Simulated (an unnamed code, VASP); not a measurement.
# One calculation of AlN, two programs

The input POSCAR:

```
AlN
1.0
    3.1042354175      0.0000000000      0.0000000000
   -1.5521177087      2.6883467309      0.0000000000
    0.0000000000      0.0000000000     24.6000000000
Al N
1 1
Direct
    0.3333333333      0.6666666667      0.3333333333
    0.6666666667      0.3333333333      0.3333333333
```

File INCAR.step1:

```
PREC     = Accurate       # precision mode
ENCUT    = 580            # plane-wave cutoff, eV
ISMEAR   = 0              # smearing method
SIGMA    = 0.01           # smearing width, eV
LREAL    = F              # projectors in reciprocal space
LASPH    = T              # aspherical terms in the spheres
NELM     = 120            # most SCF steps
LDIPOL   = T            
IDIPOL   = 3            
DIPOL    = 0.5 0.5 0.333
NBANDS   = 11             # bands
GGA      = PE             # functional
ALGO     = Normal         # electronic algorithm
EDIFF    = 1E-5           # SCF threshold, eV
LWAVE    = T              # write WAVECAR
LCHARG   = F              # write CHGCAR
GGA_COMPAT= F            
NELMDL   = -8
```

File INCAR.step2:

```
PREC     = Accurate       # precision mode
ENCUT    = 580            # plane-wave cutoff, eV
EDIFF    = 1E-6           # SCF threshold, eV
ISMEAR   = 0              # smearing method
SIGMA    = 0.01           # smearing width, eV
LREAL    = F              # projectors in reciprocal space
LASPH    = T              # aspherical terms in the spheres
NELM     = 120            # most SCF steps
ALGO     = Normal         # electronic algorithm
ISIF     = 2              # what is computed and relaxed
LWAVE    = F              # write WAVECAR
LCHARG   = T              # write CHGCAR
LDIPOL   = T            
IDIPOL   = 3            
DIPOL    = 0.5 0.5 0.333
METAGGA  = R2SCAN         # meta-GGA
LMIXTAU  = T            
LELF     = T              # ELF
LVHAR    = T            
LVACPOTAV= T            
NBANDS   = 11             # bands
ISTART   = 1            
GGA_COMPAT= F
```

File KPOINTS:

```
Automatic mesh
0
Gamma
  12 12 1
```

Input for the unnamed code:

```yaml
crystal:
  lattice:
    - [3.1042354175, 0.0, 0.0]
    - [-1.5521177087, 2.6883467309, 0.0]
    - [0.0, 0.0, 24.6]
  atoms:
    - { symbol: Al, position: [0.3333333333, 0.6666666667, 0.3333333333] }
    - { symbol: "N", position: [0.6666666667, 0.3333333333, 0.3333333333] }
  periodic: [true, true, false]
kpoints:
  mp_grid: { grid: [12, 12, 1] }
  band_path:
    path: [[0.0, 0.0, 0.0], [0.5, 0.0, 0.0], [0.3333333333, 0.3333333333, 0.0]]
    npoints: 1
hamiltonian:
  xc: r2scan
scf:
  occupations: { method: fixed }
  n_extra_bands: 4
output:
  forces: true
  stress: true
  eigenvalues: true
```

Alike in both runs: task single point; functional r2SCAN; k mesh 12 × 12 × 1; no spin polarisation.

|  | VASP | unnamed code |
| --- | --- | --- |
| version | VASP 6.6.1 | unnamed code |
| potentials or method | VASP PAW PBE potentials, release 64 (Al, N) | plane waves, PAW |
| plane-wave cutoff (eV) | 580 | 500 |
| occupations | gaussian, width 0.01 eV | fixed |
| valence electrons in the cell | 8 | 8 |

```tsv
	VASP	unnamed code	unnamed code less VASP
gap on the k mesh at the Fermi level (eV)	3.47	3.47	-0.005
```

VASP's potentials were made for PBE, not for r2SCAN.

Time and hardware:

- unnamed code: 6.7 s of wall time on 2 threads of an Arm Neoverse V1, started by `dft run input.yaml --threads 2 --pin off --max-ram 2764MiB --backend cpu --events-out ev --progress --plain --runs-dir out`.

Each time is that of a single run on a host shared with other jobs, which can slow it. A time includes anything else that the run computed. The unnamed code was a development build. These times show the scale of the cost.
